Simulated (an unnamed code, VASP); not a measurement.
**Rh: VASP beside the unnamed code**

File INCAR:

```
PREC     = Accurate       # precision mode
ENCUT    = 530            # plane-wave cutoff, eV
EDIFF    = 1E-6           # SCF threshold, eV
ISMEAR   = -1             # smearing method
SIGMA    = 0.1            # smearing width, eV
LREAL    = False          # projectors in reciprocal space
LASPH    = True           # aspherical terms in the spheres
NELM     = 120            # most SCF steps
ALGO     = Normal         # electronic algorithm
ISIF     = 2              # what is computed and relaxed
LWAVE    = False          # write WAVECAR
LCHARG   = True           # write CHGCAR
GGA      = CA             # functional
LELF     = True           # ELF
LVHAR    = True         
NBANDS   = 14             # bands
GGA_COMPAT= False
```

KPOINTS

```
Automatic mesh
0
Gamma
  5 5 5
```

POSCAR

```
Rh
1.0
    0.0000000000      1.8776226225      1.8776226225
    1.8776226225      0.0000000000      1.8776226225
    1.8776226225      1.8776226225      0.0000000000
Rh
1
Direct
    0.0000000000      0.0000000000      0.0000000000
```

Input for the unnamed code:

```yaml
crystal:
  lattice:
    - [0.0, 1.8776226225, 1.8776226225]
    - [1.8776226225, 0.0, 1.8776226225]
    - [1.8776226225, 1.8776226225, 0.0]
  atoms:
    - { symbol: Rh, position: [0.0, 0.0, 0.0] }
hamiltonian:
  xc: lda
  pseudopotentials:
    kind: paw
    paw:
      Rh: "pseudopotentials/Rh.paw"
basis:
  ecutwfc: 420
  fft_grid_basis: typed
kpoints:
  mp_grid: { grid: [5, 5, 5], shift: [0, 0, 0] }
magnetization:
  spin_polarized: false
scf:
  occupations: { method: fermi_dirac, width: 0.1 }
  lower_state_search: "off"
output:
  stress: true
```

Alike in both runs: task single point; functional LDA; k mesh 5 × 5 × 5; occupations fermi-dirac, width 0.1 eV; no spin polarisation.

```csv
,VASP,unnamed code
version,VASP 6.6.1,unnamed code
potentials or method,"VASP PAW LDA potentials, release 64 (Rh_sv_GW), cutoff 530 eV","plane waves (420 eV) with PAW, scalar-relativistic"
valence electrons in the cell,17,17
```

```csv
,VASP,unnamed code,unnamed code less VASP
pressure (GPa),1.3,3.2,+1.97
```

LDA's correlation is that of Perdew and Zunger in VASP and of Perdew and Wang (1992) in the unnamed code.

The k mesh is coarse, so the values compare programs but aren't converged.

Time and hardware:

|  | VASP | unnamed code |
| --- | --- | --- |
| wall time | not given | 0.4 s |
| run on | 1 core | 2 threads |
| processor | Intel Xeon Platinum 8375C (Ice Lake) | Intel Xeon Platinum 8259CL (Skylake/Cascade Lake) |
| launch command | `mpirun -np 1 vasp_std > vasp.out` | `dft run input.yaml --threads 2 --pin off --max-ram 5120MiB --backend cpu --events-out ev --progress --plain --runs-dir out` |

Each run was timed once on a shared host, so it is rough. A run may also have computed things that aren't shown. The unnamed code was a development build.
